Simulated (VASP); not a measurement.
# H in VASP: further runs

The runs below take H through single point, with PBEsol, r2SCAN.

Program: VASP 6.6.1. These are calculated values, not measurements. Logs are shortened: lines on timing, memory, paths and dates and some standing lists are left out, and cuts for length are marked.

### 1 The cell of the first run

It takes space group C2/m (No. 12, monoclinic). The conventional cell has a = 4.270 Å, b = 5.045 Å, c = 3.296 Å, α = 90.00°, β = 130.34°, γ = 90.00°. Within 1.0 Å of H (site symmetry m) lie 1 H at 0.71 Å.

### 2 Single point, PBEsol (strained and its atoms moved)

Input file INCAR:

```
SYSTEM = H
  PREC = Accurate
  ENCUT = 500
  EDIFF = 1E-6
  ISMEAR = 0
  SIGMA = 0.02
  LREAL = .FALSE.
  LASPH = .TRUE.
  NELM = 120
  ALGO = Normal
  ISIF = 2
  LWAVE = .FALSE.
  LCHARG = .FALSE.
  GGA = PS
  NBANDS = 8
  GGA_COMPAT = .FALSE.
```

Input file KPOINTS:

```
regular mesh
0
G
  10 10 10
  0 0 0
```

Input file POSCAR:

```
H
1.0
   -1.7839560634      1.7830503349      2.1351727309
    1.7830503349     -1.7839560634      2.1351727309
    1.7768177879      1.7768177879     -2.1359170060
H
2
Direct
    0.9185900979      0.9185900979      0.0034410863
    0.0814099021      0.0814099021     -0.0034410863
```

Potentials or basis: VASP PAW PBE potentials, release 64 (H).

Launch:

```bash
cat potpaw_PBE.64/H/POTCAR > POTCAR
mpirun -np 1 vasp_std > vasp.out
```

OUTCAR:

```text
SYSTEM = H
   PREC = Accurate
   ENCUT = 500
   EDIFF = 1E-6
   ISMEAR = 0
   LREAL = .FALSE.
   LASPH = .TRUE.
   NELM = 120
   ISIF = 2
   GGA = PS

 ion  position               nearest neighbor table
   1  0.919  0.919  0.003-   2 0.71
   2  0.081  0.081  0.997-   1 0.71

  Warning from LATTYP: Got some problem with cell dimensions!
  Tried to take original basis but could not verify dimensions!
  LATTYP: Found a base centered monoclinic cell.
 ALAT       =     4.2703456539
 B/A-ratio  =     1.1812881753
 C/A-ratio  =     0.7718307857
 COS(beta)  =    -0.6473559555

  Lattice vectors:

 A1 = (   1.7839560634,  -1.7830503349,  -2.1351727309)
 A2 = (  -1.7830503349,   1.7839560634,  -2.1351727309)
 A3 = (   1.7759120594,   1.7759120594,   2.1344284558)

Analysis of symmetry for initial positions (statically):
=====================================================================
 Subroutine PRICEL returns:
 Original cell was already a primitive cell.

 Routine SETGRP: Setting up the symmetry group for a
 base centered monoclinic supercell.

 Subroutine GETGRP returns: Found  4 space group operations
 (whereof  4 operations were pure point group operations)
 out of a pool of  4 trial point group operations.

The static configuration has the point symmetry C_2h.

Analysis of symmetry for dynamics (positions and initial velocities):
=====================================================================
 Subroutine PRICEL returns:
 Original cell was already a primitive cell.

 Routine SETGRP: Setting up the symmetry group for a
 base centered monoclinic supercell.

 Subroutine GETGRP returns: Found  4 space group operations
 (whereof  4 operations were pure point group operations)
 out of a pool of  4 trial point group operations.

The dynamic configuration has the point symmetry C_2h.

 Subroutine INISYM returns: Found  4 space group operations
 (whereof  4 operations are pure point group operations),
 and found     1 'primitive' translations

----------------------------------------------------------------------------------------

                                     Primitive cell

  volume of cell :      27.0582

  direct lattice vectors                    reciprocal lattice vectors
    -1.783956063  1.783050335  2.135172731     0.000612354  0.280959482  0.234232812
     1.783050335 -1.783956063  2.135172731     0.280959482  0.000612354  0.234232812
     1.776817788  1.776817788 -2.135917006     0.281473721  0.281473721  0.000119400

  length of vectors
     3.304652830  3.304652830  3.297924250     0.365791766  0.365791766  0.398063971

  position of ions in fractional coordinates (direct lattice)
     0.918590098  0.918590098  0.003441086
     0.081409902  0.081409902  0.996558914

  ion indices of the primitive-cell ions
   primitive index   ion index
                 1           1
                 2           2

----------------------------------------------------------------------------------------

 KPOINTS: regular mesh

Automatic generation of k-mesh.
 Grid dimensions read from file:
 generate k-points for:   10   10   10

 Generating k-lattice:

  Cartesian coordinates                     Fractional coordinates (reciprocal lattice)
     0.000061235  0.028095948  0.023423281     0.100000000  0.000000000 -0.000000000
     0.028095948  0.000061235  0.023423281     0.000000000  0.100000000 -0.000000000
     0.028147372  0.028147372  0.000011940     0.000000000  0.000000000  0.100000000

  Length of vectors
     0.036579177  0.036579177  0.039806397

  Shift w.r.t. Gamma in fractional coordinates (k-lattice)
     0.000000000  0.000000000  0.000000000

 Subroutine IBZKPT returns following result:
 ===========================================

 Found    282 irreducible k-points:

 Following reciprocal coordinates:
            Coordinates               Weight
  0.000000  0.000000  0.000000      1.000000
  0.100000  0.000000  0.000000      4.000000
  0.200000  0.000000  0.000000      4.000000
  0.300000 -0.000000 -0.000000      4.000000
  0.400000  0.000000 -0.000000      4.000000
  0.500000 -0.000000 -0.000000      2.000000
[... 16 lines left out ...]
  0.300000  0.300000  0.000000      2.000000
  0.400000  0.300000 -0.000000      4.000000
 [... further k-points ...]
   k-points           NKPTS =    282   k-points in BZ     NKDIM =    282   number of bands    NBANDS=      8
   number of dos      NEDOS =    301   number of ions     NIONS =      2
   total plane-waves  NPLWV =  13824
   dimension x,y,z NGX =    24 NGY =   24 NGZ =   24
   dimension x,y,z NGXF=    48 NGYF=   48 NGZF=   48
   ions per type =               2
   NGX,Y,Z   is equivalent  to a cutoff of  12.07, 12.07, 12.10 a.u.
   NGXF,Y,Z  is equivalent  to a cutoff of  24.15, 24.15, 24.20 a.u.
 SYSTEM =  H
   PREC   = accura    normal or accurate (medium, high low for compatibility)
   ISTART =      0    job   : 0-new  1-cont  2-samecut
   ICHARG =      2    charge: 1-file 2-atom 10-const
   ISPIN  =      1    spin polarized calculation?
   LNONCOLLINEAR =      F non collinear calculations
   LSORBIT =      F    spin-orbit coupling
   LASPH  =      T    aspherical Exc in radial PAW
   ENCUT  =  500.0 eV  36.75 Ry    6.06 a.u.   6.03  6.03  6.01*2*pi/ulx,y,z
   NELM   =    120;   NELMIN=  2; NELMDL= -5     # of ELM steps
   EDIFF  = 0.1E-05   stopping-criterion for ELM
   LREAL  =      F    real-space projection
   EDIFFG = 0.1E-04   stopping-criterion for IOM
   NSW    =      0    number of steps for IOM
   IBRION =     -1    ionic relax: 0-MD 1-quasi-New 2-CG
   NFREE  =      0    steps in history (QN), initial steepest desc. (CG)
   ISIF   =      2    stress and relaxation
   ISYM   =      2    0-nonsym 1-usesym 2-fastsym
   POTIM  = 0.5000    time-step for ionic-motion
   TEBEG  =    0.0;   TEEND  =   0.0 temperature during run
   PSTRESS=    0.0 pullay stress
   NELECT =       2.0000    total number of electrons
   NUPDOWN=      -1.0000    fix difference up-down
   EMIN   =  10.00;   EMAX   =-10.00  energy-range for DOS
   EFERMI =   0.00;   METHOD = LEGACY
   ISMEAR =     0;   SIGMA  =   0.02  broadening in eV -4-tet -1-fermi 0-gaus
   EFERMI_NEDOS =   21; number of points for ismear=-14 and -15
   IALGO  =     38    algorithm
   IMIX   =      4    mixing-type and parameters
     AMIX     =   0.40;   BMIX     =  1.00
     AMIX_MAG =   1.60;   BMIX_MAG =  1.00
  volume/ion in A,a.u.               =      13.53        91.30
  Fermi-wavevector in a.u.,A,eV,Ry     =   0.687045  1.298327  6.422368  0.472031
  Thomas-Fermi vector in A             =   1.767447
   LORBIT       =      0    0 simple, 1 ext, 2 COOP (PROOUT), +10 PAW based schemes
   GGA     = PS    functional components
   LHFCALC =     F    Hartree Fock is set to
   AEXX    =    0.0000 exact exchange contribution
   IVDW    =     0    specifies the selected vdW correction
   LEPSILON=     F    determine dielectric tensor
   LRPA    =     F    only Hartree local field effects (RPA)
 non-spin polarized calculation
 Gauss-broadening in eV      SIGMA  =   0.02
  energy-cutoff  :      500.00
  volume of cell :       27.06
 maximum number of plane-waves:       712
   NGX = 11   NGY = 11   NGZ = 11

 number of electron       2.0000001 magnetization

 Free energy of the ion-electron system (eV)
  ---------------------------------------------------
  ext. energy  EPLUGINS =         0.00000000
  ---------------------------------------------------
  free energy    TOTEN  =        -6.48229880 eV

  energy without entropy =       -6.48229880  energy(sigma->0) =       -6.48229880

 E-fermi :  -8.4503     XC(G=0):  -4.9278

 val. band max:       -8.5724218968   @ k =   0.5000   0.5000   0.5000
 cond. band min:       0.7432903170   @ k =   0.5000   0.0000   0.5000
 fundamental gap:      9.3157122138
 Fermi energy:        -8.4503138283

 k-point     1 :       0.0000    0.0000    0.0000
  band No.  band energies     occupation
      1     -10.3855      2.00000
      2       4.2423      0.00000
      3       8.4264      0.00000
      4      13.8116      0.00000
      5      13.8287      0.00000
      6      16.0024      0.00000
      7      16.0216      0.00000
      8      17.3216      0.00000

 k-point     2 :       0.1000    0.0000    0.0000
  band No.  band energies     occupation
      1     -10.2893      2.00000
      2       3.8628      0.00000
      3       8.5364      0.00000
      4      12.8053      0.00000
      5      13.1496      0.00000
      6      16.0383      0.00000
      7      16.4784      0.00000
      8      17.0224      0.00000

 k-point     3 :       0.2000    0.0000    0.0000
  band No.  band energies     occupation
      1     -10.0226      2.00000
      2       2.9632      0.00000
      3       8.6406      0.00000
      4      11.1119      0.00000
      5      12.1926      0.00000
      6      15.6595      0.00000
      7      16.3647      0.00000
      8      17.0973      0.00000

 k-point     4 :       0.3000   -0.0000   -0.0000
  band No.  band energies     occupation
      1      -9.6585      2.00000
      2       1.9340      0.00000
      3       8.3831      0.00000
      4      10.0877      0.00000
      5      11.4647      0.00000
      6      14.5888      0.00000
      7      15.8177      0.00000
      8      18.2003      0.00000

 k-point     5 :       0.4000    0.0000   -0.0000
  band No.  band energies     occupation
      1      -9.3275      2.00000
      2       1.1174      0.00000
      3       7.8953      0.00000
      4       9.7795      0.00000
      5      11.0288      0.00000
      6      13.8924      0.00000
      7      15.8230      0.00000
      8      17.5258      0.00000
[... 177 lines left out ...]
 k-point    22 :      -0.2000    0.2000    0.0000
  band No.  band energies     occupation
      1      -9.9721      2.00000
      2       3.4141      0.00000
      3       7.1781      0.00000
      4      11.7876      0.00000
      5      11.9374      0.00000
      6      12.9941      0.00000
      7      16.1278      0.00000
      8      18.8428      0.00000

 k-point    23 :       0.3000    0.3000    0.0000
  band No.  band energies     occupation
      1      -9.0337      2.00000
      2       1.7385      0.00000
      3       4.4470      0.00000
      4       8.7133      0.00000
      5      10.9461      0.00000
      6      15.6603      0.00000
      7      18.5731      0.00000
      8      18.6312      0.00000

 k-point    24 :       0.4000    0.3000   -0.0000
  band No.  band energies     occupation
      1      -8.9899      2.00000
      2       2.2270      0.00000
      3       3.8345      0.00000
      4       8.4832      0.00000
      5      10.0180      0.00000
      6      16.2650      0.00000
      7      18.2858      0.00000
      8      19.8278      0.00000

 [... further k-points ...]
[... 5 lines left out ...]
  --------------------------------------------------------------------------------------
  -------------------------------------------------------------------------------------
  Total       -0.0301151     -0.0301151      1.3176500      0.0006484     -0.0229348     -0.0229347
  in kB       -1.7831833     -1.7831833     78.0210138      0.0383909     -1.3580201     -1.3580175
  external PRESSURE =      24.8182157 kB  Pullay stress =       0.0000000 kB

 VOLUME and BASIS-vectors are now :
 -----------------------------------------------------------------------------
  energy-cutoff  :      500.00
  volume of cell :       27.06
      direct lattice vectors                 reciprocal lattice vectors
    -1.783956063  1.783050335  2.135172731     0.000612354  0.280959482  0.234232812
     1.783050335 -1.783956063  2.135172731     0.280959482  0.000612354  0.234232812
     1.776817788  1.776817788 -2.135917006     0.281473721  0.281473721  0.000119400

 POSITION                                       TOTAL-FORCE (eV/Angst)
 -----------------------------------------------------------------------------------
      0.00528      0.00528      3.91535         0.032673      0.032673     -1.907299
      1.77063      1.77063     -1.78092        -0.032673     -0.032673      1.907299
 -----------------------------------------------------------------------------------
    total drift:                               -0.000000     -0.000000      0.000000

  FREE ENERGIE OF THE ION-ELECTRON SYSTEM (eV)
  ---------------------------------------------------
  free  energy   TOTEN  =        -6.4822987955 eV

  energy  without entropy=       -6.4822987955  energy(sigma->0) =       -6.48229880
```

Wall time 29 s (1 thread of Intel Xeon 8481C, shared host); peak memory 0.16 GiB.

What came out:

* Free energy: -6.4823 eV
* Pressure: 2.5 GPa
* Largest force: 1.908 eV/Å
* Band gap on the k mesh: 9.32 eV (least direct gap 9.93 eV)

Forces on the atoms (eV/Å):
```
H    0.033  0.033 -1.907
H   -0.033 -0.033  1.907
```

Stress tensor (GPa, compression positive):
```
-0.18  0.00 -0.14
 0.00 -0.18 -0.14
-0.14 -0.14  7.80
```

Caveat: the cell differs from its parent crystal (strained and its atoms moved); the stress differs along the axes, from -0 to 8 GPa; this functional lacks dispersion, which holds the molecules together, so the pressure and a relaxed volume are unreliable; the PAW data sets were made with another functional, which shifts forces and pressure a little.

### 3 Single point, r2SCAN (strained)

Input file POSCAR:

```
H
1.0
   -1.7075533014      1.7075533014      2.1397219584
    1.7075533014     -1.7075533014      2.1397219584
    1.7075533014      1.7075533014     -2.1397219584
H
2
Direct
    0.8952883871      0.8952883871      0.0000000000
    0.1047116129      0.1047116129      0.0000000000
```

Input file INCAR.step1:

```
ALGO     = Normal         # electronic algorithm
EDIFF    = 1E-5           # SCF threshold, eV
ENCUT    = 550            # plane-wave cutoff, eV
GGA      = PE             # functional
GGA_COMPAT= False        
ISMEAR   = 0              # smearing method
LASPH    = True           # aspherical terms in the spheres
LCHARG   = False          # write CHGCAR
LREAL    = False          # projectors in reciprocal space
LWAVE    = True           # write WAVECAR
NBANDS   = 8              # bands
NELM     = 120            # most SCF steps
PREC     = Accurate       # precision mode
SIGMA    = 0.02           # smearing width, eV
```

Input file INCAR.step2:

```
ALGO     = Normal         # electronic algorithm
EDIFF    = 1E-6           # SCF threshold, eV
ENCUT    = 550            # plane-wave cutoff, eV
GGA_COMPAT= False        
ISIF     = 2              # what is computed and relaxed
ISMEAR   = 0              # smearing method
ISTART   = 1            
LASPH    = True           # aspherical terms in the spheres
LCHARG   = False          # write CHGCAR
LMIXTAU  = True         
LREAL    = False          # projectors in reciprocal space
LWAVE    = False          # write WAVECAR
METAGGA  = R2SCAN         # meta-GGA
NBANDS   = 8              # bands
NELM     = 120            # most SCF steps
PREC     = Accurate       # precision mode
SIGMA    = 0.02           # smearing width, eV
```

Input file KPOINTS:

```
k-points
0
Gamma
  10 10 10
```

Potentials or basis: VASP PAW PBE potentials, release 64 (H).

Launch:

```bash
cat potpaw_PBE.64/H/POTCAR > POTCAR
cp INCAR.step1 INCAR
mpirun -np 1 vasp_std > vasp.out
cp INCAR.step2 INCAR
mpirun -np 1 vasp_std > vasp.out
```

It took 58 s on 1 thread of Intel Xeon 8481C, shared host; peak memory 0.16 GiB.

The run converged. Its results:

- Free energy: -6.5899 eV
- Pressure: -6.7 GPa
- Largest force: 3.495 eV/Å
- Band gap on the k mesh: 8.02 eV (least direct gap 8.54 eV)

Forces on the atoms (eV/Å):
```
H    0.000  0.000  3.495
H    0.000  0.000 -3.495
```

Stress tensor (GPa, compression positive):
```
  0.01   0.00   0.00
  0.00   0.01   0.00
  0.00   0.00 -20.02
```

Levels at points of the mesh, in eV from the valence-band top:
```tsv
k point	band 1	band 2	band 3	band 4	band 5	band 6
(0.00, 0.00, 0.00)	-2.65	14.20	14.70	23.04	23.04	25.26
(0.50, 0.00, 0.00)	-0.92	8.02	17.14	17.22	20.06	23.18
(0.50, 0.50, 0.00)	-0.67	10.46	12.07	16.07	18.41	19.40
(0.50, 0.50, 0.50)	0.00	8.54	14.90	15.97	15.97	18.41
```

Caveat: the cell differs from its parent crystal (strained); the stress differs along the axes, from -20 to 0 GPa; the PAW data sets were made with another functional, which shifts forces and pressure a little.
